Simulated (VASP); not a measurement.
# Hf5S3 (P6/mmm) in VASP: notebook

Hf5S3 is run at these levels: PBE; tasks: single point.

Everything below comes from runs of VASP 6.6.1. Logs are shortened: lines on timing, memory, paths and dates and some standing lists are left out, and cuts for length are marked.

### 1 The cell of the first run

Symmetry: P6/mmm, No. 191, hexagonal system. Conventional cell: a = 5.094 Å, b = 5.094 Å, c = 9.046 Å, α = 90.00°, β = 90.00°, γ = 120.00°. Hf (site symmetry 6mm) has 8 Hf at 2.79 to 3.26 Å within 3.7 Å. Within 3.9 Å of Hf (site symmetry -6m2) lie 9 Hf at 2.94 to 3.26 Å. Within 3.4 Å of Hf (site symmetry 6/mmm) lie 6 S at 2.55 Å and 2 Hf at 3.13 Å. Within 3.4 Å of S (site symmetry mmm) lie 4 S at 2.55 Å and 2 Hf at 2.55 Å.

The cell was generated, and may not be a known phase.

### 2 Single point, PBE

INCAR reads:

```
ALGO = Normal
EDIFF = 1E-6
ENCUT = 500
GGA = PE
GGA_COMPAT = False
ISIF = 2
ISMEAR = 0
LASPH = True
LCHARG = False
LREAL = False
LWAVE = False
NBANDS = 44
NELM = 120
PREC = Accurate
SIGMA = 0.2
```

KPOINTS reads:

```
k-points
0
Gamma
  3 3 3
```

POSCAR reads:

```
Hf5S3
1.0
    5.0938637948     -0.0000000026      0.0000000000
   -2.5469318952      4.4114154510      0.0000000000
    0.0000000000      0.0000000000      9.0458704523
Hf S
5 3
Direct
    0.0000000000      0.0000000000      0.6543467177
    0.0000000000      0.0000000000      0.3456532823
    0.3333333333      0.6666666667      0.5000000000
    0.6666666667      0.3333333333      0.5000000000
    0.0000000000      0.0000000000      0.0000000000
    0.5000000000      0.0000000000      0.0000000000
    0.0000000000      0.5000000000      0.0000000000
    0.5000000000      0.5000000000      0.0000000000
```

Potentials or basis: VASP PAW PBE potentials, release 64 (Hf_pv, S).

The run is started by

```sh
> cat potpaw_PBE.64/Hf_pv/POTCAR potpaw_PBE.64/S/POTCAR > POTCAR
> mpirun -np 1 vasp_std > vasp.out
```

OUTCAR:

```text
EDIFF = 1E-6
   ENCUT = 500
   GGA = PE
   ISIF = 2
   ISMEAR = 0
   LASPH = True
   LREAL = False
   NELM = 120
   PREC = Accurate

 ion  position               nearest neighbor table
   1  0.000  0.000  0.654-   2 2.79   5 3.13   4 3.26   3 3.26   4 3.26   3 3.26   4 3.26   3 3.26

   2  0.000  0.000  0.346-   1 2.79   5 3.13   4 3.26   3 3.26   4 3.26   3 3.26   4 3.26   3 3.26

   3  0.333  0.667  0.500-   4 2.94   4 2.94   4 2.94   1 3.26   2 3.26   2 3.26   1 3.26   2 3.26
                             1 3.26
   4  0.667  0.333  0.500-   3 2.94   3 2.94   3 2.94   1 3.26   2 3.26   1 3.26   2 3.26   1 3.26
                             2 3.26
   5  0.000  0.000  0.000-   8 2.55   8 2.55   6 2.55   6 2.55   7 2.55   7 2.55   1 3.13   2 3.13

   6  0.500  0.000  0.000-   7 2.55   7 2.55   5 2.55   5 2.55   8 2.55   8 2.55
   7  0.000  0.500  0.000-   6 2.55   6 2.55   8 2.55   8 2.55   5 2.55   5 2.55
   8  0.500  0.500  0.000-   5 2.55   5 2.55   7 2.55   7 2.55   6 2.55   6 2.55

  LATTYP: Found a hexagonal cell.
 ALAT       =     5.0938637948
 C/A-ratio  =     1.7758367355

  Lattice vectors:

 A1 = (   5.0938637948,  -0.0000000026,   0.0000000000)
 A2 = (  -2.5469318952,   4.4114154510,   0.0000000000)
 A3 = (   0.0000000000,   0.0000000000,   9.0458704523)

Analysis of symmetry for initial positions (statically):
=====================================================================
 Subroutine PRICEL returns:
 Original cell was already a primitive cell.

 Routine SETGRP: Setting up the symmetry group for a
 hexagonal supercell.

 Subroutine GETGRP returns: Found 24 space group operations
 (whereof 24 operations were pure point group operations)
 out of a pool of 24 trial point group operations.

The static configuration has the point symmetry D_6h.

Analysis of symmetry for dynamics (positions and initial velocities):
=====================================================================
 Subroutine PRICEL returns:
 Original cell was already a primitive cell.

 Routine SETGRP: Setting up the symmetry group for a
 hexagonal supercell.

 Subroutine GETGRP returns: Found 24 space group operations
 (whereof 24 operations were pure point group operations)
 out of a pool of 24 trial point group operations.

The dynamic configuration has the point symmetry D_6h.

 Subroutine INISYM returns: Found 24 space group operations
 (whereof 24 operations are pure point group operations),
 and found     1 'primitive' translations

----------------------------------------------------------------------------------------

                                     Primitive cell

  volume of cell :     203.2711

  direct lattice vectors                    reciprocal lattice vectors
     5.093863795 -0.000000003  0.000000000     0.196314633  0.113342306  0.000000000
    -2.546931895  4.411415451  0.000000000     0.000000000  0.226684612  0.000000000
     0.000000000  0.000000000  9.045870452     0.000000000  0.000000000  0.110547681

  length of vectors
     5.093863795  5.093863795  9.045870452     0.226684612  0.226684612  0.110547681

  position of ions in fractional coordinates (direct lattice)
     0.000000000  0.000000000  0.654346718
     0.000000000  0.000000000  0.345653282
     0.333333333  0.666666667  0.500000000
     0.666666667  0.333333333  0.500000000
     0.000000000  0.000000000  0.000000000
     0.500000000  0.000000000  0.000000000
     1.000000000  0.500000000  0.000000000
     0.500000000  0.500000000  0.000000000

  ion indices of the primitive-cell ions
   primitive index   ion index
                 1           1
                 2           2
                 3           3
                 4           4
                 5           5
                 6           6
                 7           7
                 8           8

----------------------------------------------------------------------------------------

 KPOINTS: k-points

Automatic generation of k-mesh.
 Grid dimensions read from file:
 generate k-points for:    3    3    3

 Generating k-lattice:

  Cartesian coordinates                     Fractional coordinates (reciprocal lattice)
     0.065438211  0.037780769  0.000000000     0.333333333 -0.000000000  0.000000000
     0.000000000  0.075561537  0.000000000    -0.000000000  0.333333333  0.000000000
     0.000000000  0.000000000  0.036849227     0.000000000  0.000000000  0.333333333

  Length of vectors
     0.075561537  0.075561537  0.036849227

  Shift w.r.t. Gamma in fractional coordinates (k-lattice)
     0.000000000  0.000000000  0.000000000

 Subroutine IBZKPT returns following result:
 ===========================================

 Found      6 irreducible k-points:

 Following reciprocal coordinates:
            Coordinates               Weight
  0.000000  0.000000  0.000000      1.000000
  0.333333  0.000000  0.000000      6.000000
  0.333333  0.333333  0.000000      2.000000
  0.000000  0.000000  0.333333      2.000000
  0.333333  0.000000  0.333333     12.000000
  0.333333  0.333333  0.333333      4.000000
   k-points           NKPTS =      6   k-points in BZ     NKDIM =      6   number of bands    NBANDS=     44
   number of dos      NEDOS =    301   number of ions     NIONS =      8
   total plane-waves  NPLWV = 112000
   dimension x,y,z NGX =    40 NGY =   40 NGZ =   70
   dimension x,y,z NGXF=    80 NGYF=   80 NGZF=  140
   ions per type =               5   3
   NGX,Y,Z   is equivalent  to a cutoff of  13.05, 13.05, 12.86 a.u.
   NGXF,Y,Z  is equivalent  to a cutoff of  26.11, 26.11, 25.73 a.u.
 SYSTEM =  unknown system
   PREC   = accura    normal or accurate (medium, high low for compatibility)
   ISTART =      0    job   : 0-new  1-cont  2-samecut
   ICHARG =      2    charge: 1-file 2-atom 10-const
   ISPIN  =      1    spin polarized calculation?
   LNONCOLLINEAR =      F non collinear calculations
   LSORBIT =      F    spin-orbit coupling
   LASPH  =      T    aspherical Exc in radial PAW
   ENCUT  =  500.0 eV  36.75 Ry    6.06 a.u.   9.29  9.29 16.49*2*pi/ulx,y,z
   NELM   =    120;   NELMIN=  2; NELMDL= -5     # of ELM steps
   EDIFF  = 0.1E-05   stopping-criterion for ELM
   LREAL  =      F    real-space projection
   EDIFFG = 0.1E-04   stopping-criterion for IOM
   NSW    =      0    number of steps for IOM
   IBRION =     -1    ionic relax: 0-MD 1-quasi-New 2-CG
   NFREE  =      0    steps in history (QN), initial steepest desc. (CG)
   ISIF   =      2    stress and relaxation
   ISYM   =      2    0-nonsym 1-usesym 2-fastsym
   POTIM  = 0.5000    time-step for ionic-motion
   TEBEG  =    0.0;   TEEND  =   0.0 temperature during run
   PSTRESS=    0.0 pullay stress
   NELECT =      68.0000    total number of electrons
   NUPDOWN=      -1.0000    fix difference up-down
   EMIN   =  10.00;   EMAX   =-10.00  energy-range for DOS
   EFERMI =   0.00;   METHOD = LEGACY
   ISMEAR =     0;   SIGMA  =   0.20  broadening in eV -4-tet -1-fermi 0-gaus
   EFERMI_NEDOS =   21; number of points for ismear=-14 and -15
   IALGO  =     38    algorithm
   IMIX   =      4    mixing-type and parameters
     AMIX     =   0.40;   BMIX     =  1.00
     AMIX_MAG =   1.60;   BMIX_MAG =  1.00
  volume/ion in A,a.u.               =      25.41       171.47
  Fermi-wavevector in a.u.,A,eV,Ry     =   1.136456  2.147590 17.572360  1.291532
  Thomas-Fermi vector in A             =   2.273161
   LORBIT       =      0    0 simple, 1 ext, 2 COOP (PROOUT), +10 PAW based schemes
   GGA     = PE    functional components
   LHFCALC =     F    Hartree Fock is set to
   AEXX    =    0.0000 exact exchange contribution
   IVDW    =     0    specifies the selected vdW correction
   LEPSILON=     F    determine dielectric tensor
   LRPA    =     F    only Hartree local field effects (RPA)
 non-spin polarized calculation
 Gauss-broadening in eV      SIGMA  =   0.20
  energy-cutoff  :      500.00
  volume of cell :      203.27
 maximum number of plane-waves:      5187
 NGX is ok and might be reduce to    40

 number of electron      68.0000006 magnetization

 Free energy of the ion-electron system (eV)
  ---------------------------------------------------
  ext. energy  EPLUGINS =         0.00000000
  ---------------------------------------------------
  free energy    TOTEN  =       -58.22134676 eV

  energy without entropy =      -58.01636735  energy(sigma->0) =      -58.11885706

 E-fermi :   3.7623     XC(G=0):  -9.7776

 val. band max:        3.7304775269   @ k =   0.0000   0.0000   0.0000
 cond. band min:       3.7869509345   @ k =   0.3333   0.0000   0.3333
 fundamental gap:      0.0564734076
 Fermi energy:         3.7622544398

 k-point     1 :       0.0000    0.0000    0.0000
  band No.  band energies     occupation
      1     -27.4827      2.00000
      2     -27.4827      2.00000
      3     -27.4578      2.00000
      4     -27.3412      2.00000
      5     -27.3412      2.00000
      6     -27.2636      2.00000
[... 36 lines left out ...]
     43       6.1416      0.00000
     44       6.2288      0.00000

 k-point     2 :       0.3333    0.0000    0.0000
  band No.  band energies     occupation
      1     -27.4950      2.00000
      2     -27.4871      2.00000
      3     -27.4824      2.00000
      4     -27.4079      2.00000
      5     -27.3391      2.00000
      6     -27.2709      2.00000
[... 36 lines left out ...]
     43       5.8311      0.00000
     44       6.1791      0.00000

 k-point     3 :       0.3333    0.3333    0.0000
  band No.  band energies     occupation
      1     -27.5115      2.00000
      2     -27.4943      2.00000
      3     -27.4943      2.00000
      4     -27.3509      2.00000
      5     -27.3509      2.00000
      6     -27.2623      2.00000
[... 36 lines left out ...]
     43       5.6109      0.00000
     44       5.7179      0.00000

 k-point     4 :       0.0000    0.0000    0.3333
  band No.  band energies     occupation
      1     -27.5174      2.00000
      2     -27.4821      2.00000
      3     -27.4821      2.00000
      4     -27.3427      2.00000
      5     -27.3427      2.00000
      6     -27.2348      2.00000
[... 36 lines left out ...]
     43       6.1372      0.00000
     44       6.1375      0.00000

 k-point     5 :       0.3333    0.0000    0.3333
  band No.  band energies     occupation
      1     -27.5357      2.00000
      2     -27.4942      2.00000
      3     -27.4858      2.00000
      4     -27.4101      2.00000
      5     -27.3427      2.00000
      6     -27.2693      2.00000
[... 36 lines left out ...]
     43       5.7146      0.00000
     44       6.2489      0.00000

 k-point     6 :       0.3333    0.3333    0.3333
  band No.  band energies     occupation
      1     -27.5574      2.00000
      2     -27.4938      2.00000
      3     -27.4938      2.00000
      4     -27.3523      2.00000
      5     -27.3523      2.00000
      6     -27.2595      2.00000
[... 36 lines left out ...]
     43       5.7451      0.00000
     44       5.7451      0.00000

------------------------ aborting loop because EDIFF is reached ----------------------------------------

  FORCE on cell =-STRESS in cart. coord.  units (eV):
  Direction    XX          YY          ZZ          XY          YZ          ZX
  --------------------------------------------------------------------------------------
  -------------------------------------------------------------------------------------
  Total       -0.4485877     -0.4485877      0.5697374      0.0000000      0.0000000      0.0000000
  in kB       -3.5357560     -3.5357560      4.4906547      0.0000000      0.0000000      0.0000000
  external PRESSURE =      -0.8602857 kB  Pullay stress =       0.0000000 kB

 VOLUME and BASIS-vectors are now :
 -----------------------------------------------------------------------------
  energy-cutoff  :      500.00
  volume of cell :      203.27
      direct lattice vectors                 reciprocal lattice vectors
     5.093863795 -0.000000003  0.000000000     0.196314633  0.113342306  0.000000000
    -2.546931895  4.411415451  0.000000000     0.000000000  0.226684612  0.000000000
     0.000000000  0.000000000  9.045870452     0.000000000  0.000000000  0.110547681

 POSITION                                       TOTAL-FORCE (eV/Angst)
 -----------------------------------------------------------------------------------
      0.00000      0.00000      5.91914        -0.000000     -0.000000     -0.072824
      0.00000      0.00000      3.12673        -0.000000     -0.000000      0.072824
      0.00000      2.94094      4.52294         0.000000      0.000000      0.000000
      2.54693      1.47047      4.52294        -0.000000     -0.000000      0.000000
      0.00000      0.00000      0.00000        -0.000000     -0.000000      0.000000
      2.54693     -0.00000      0.00000        -0.000000     -0.000000      0.000000
     -1.27347      2.20571      0.00000        -0.000000     -0.000000      0.000000
      1.27347      2.20571      0.00000        -0.000000     -0.000000      0.000000
 -----------------------------------------------------------------------------------
    total drift:                               -0.000000      0.000000     -0.000000

  FREE ENERGIE OF THE ION-ELECTRON SYSTEM (eV)
  ---------------------------------------------------
  free  energy   TOTEN  =       -58.2213467615 eV

  energy  without entropy=      -58.0163673493  energy(sigma->0) =      -58.11885706
```

Run time: 3.1 min. Hardware: 1 thread of Intel Xeon 8259CL, shared host; peak memory 0.32 GiB.

What came out:

```yaml
Free_energy: -58.2213 eV
Pressure: -0.1 GPa
Largest_force: 0.073 eV/Å
Band_gap_on_the_k_mesh: zero (bands 34 and 35 overlap by 0.35 eV)
```

Forces in eV/Å, atoms in the order of the input:
```
Hf   0.000  0.000 -0.073
Hf   0.000  0.000  0.073
Hf   0.000  0.000  0.000
Hf   0.000  0.000  0.000
Hf   0.000  0.000  0.000
S    0.000  0.000  0.000
S    0.000  0.000  0.000
S    0.000  0.000  0.000
```

Caveat: the k points lie up to 0.47 Å⁻¹ apart; spin-orbit coupling is left out, which moves the levels of the heavy elements.

(Continued in part 2 of 3.)

The gap in the log of VASP goes by the Fermi energy; the results here count the filled bands.